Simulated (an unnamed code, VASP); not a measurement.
## AlRu: VASP beside the unnamed code

```
Al Ru
1.0
    -2.97605    2.97656    2.97694
     2.97544   -2.97638    2.97613
     2.97640    2.97674   -2.97675
Al Ru
4 4
Direct
  0.50005 0.00008 0.50011
  0.00005 0.49998 0.49999
  0.00001 0.00008 0.00002
  0.49993 0.49989 0.99991
  0.50004 0.50003 0.49999
  0.99992 0.99992 0.49993
  0.00003 0.50007 0.00002
  0.49997 0.99996 0.00003
```

Change from the starting cell: cell sheared at random, sigma 0.06, atoms nudged by 0.01 Å; relaxed back.

Alike in both runs: functional PBEsol; k mesh 8 × 8 × 8; occupations gaussian, width 0.15 eV; no spin polarisation.

The unnamed code relaxed the structure, and its values are those at the end. VASP's run is a single point on that final structure, the one shown.

|  | VASP | unnamed code |
| --- | --- | --- |
| version | VASP 6.6.1 | unnamed code |
| potentials or method | VASP PAW PBE potentials, release 64 (Al, Ru_pv) | scalar-relativistic, plane waves, PAW |
| plane-wave cutoff (eV) | 520 | 420 |
| valence electrons in the cell | 68 | 76 |

|  | VASP | unnamed code | unnamed code less VASP |
| --- | --- | --- | --- |
| gap on the k mesh at the Fermi level (eV) | none | none | - |
| pressure (GPa) | 0.1 | 0.0 | -0.07 |

VASP's potentials were made for PBE, not for PBEsol. A gap of «none» marks a metal or a gap that the smearing closes. VASP's potentials hold 68 valence electrons a cell and the unnamed code's 76, so a difference there can come from the potentials and not from the codes.

Run times:

- unnamed code: 265 s of wall time on 2 threads of an Arm Neoverse V2, started by `dft run input.yaml --threads 2 --pin off --max-ram 5120MiB --backend cpu --events-out ev --progress --plain --runs-dir out`.

Each time is that of a single run on a shared host, so it is rough. The unnamed code's time covers its whole relaxation, of 5 steps. The unnamed code was a development build.
